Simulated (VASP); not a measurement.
Wanted: the native input for a VASP 6.6.1 run.

```
Task                   : relaxation of cell and atoms
Functional             : PBEsol
Potentials or basis    : VASP PAW PBE potentials, release 64 (Si)
Cutoff                 : 500 eV
k mesh                 : 12 × 12 × 12
Occupations            : gaussian, width 0.02 eV
Spin                   : no spin polarisation
Dipole correction      : no
Further INCAR settings : ALGO = Normal; EDIFF = 1e-07; IBRION = 2; EDIFFG = -0.002; NSW = 100; ISIF = 3
```

The structure of Si lies in POSCAR:

```
Si
1.0
    0.0000000000      2.7167281742      2.7167281742
    2.7167281742      0.0000000000      2.7167281742
    2.7167281742      2.7167281742      0.0000000000
Si
2
Direct
    0.0000000000      0.0000000000      0.0000000000
    0.2500000000      0.2500000000      0.2500000000
```

One way to write it, as run:

INCAR

```
  PREC = Accurate
  ENCUT = 500
  EDIFF = 1E-7
  ISMEAR = 0
  SIGMA = 0.02
  LREAL = F
  LASPH = T
  NELM = 120
  ALGO = Normal
  ISIF = 3
  LWAVE = F
  LCHARG = F
  GGA = PS
  IBRION = 2
  NSW = 100
  EDIFFG = -0.002
  GGA_COMPAT = F
  NELMIN = 4
```

KPOINTS

```
regular mesh
0
Gamma
  12 12 12
```

Potentials or basis: VASP PAW PBE potentials, release 64 (Si).

The run is started by

```bash
$ cat potpaw_PBE.64/Si/POTCAR > POTCAR
$ mpirun -np 1 vasp_std > vasp.out
```

Results of the run:

```json
{
  "Relaxed volume": "20.07 Å³/atom",
  "Relaxed cell": "a = 3.844 Å, b = 3.844 Å, c = 3.844 Å, α = 60.00°, β = 60.00°, γ = 60.00°",
  "Space group after relaxing (to 0.1 Å)": "Fd-3m (No. 227)",
  "Energy gained by relaxing": "0.0 meV/atom",
  "Ionic steps": "3",
  "Pressure after relaxing": "0.0 GPa",
  "Band gap on the k mesh": "0.46 eV (least direct gap 2.52 eV)"
}
```

Caveat: the PAW data sets were made with another functional, which shifts forces and pressure a little.

Run time: 30 s on 1 thread of AMD EPYC 7R43 64-Core Processor (Zen 3), on a shared host, peak memory 0.12 GiB.
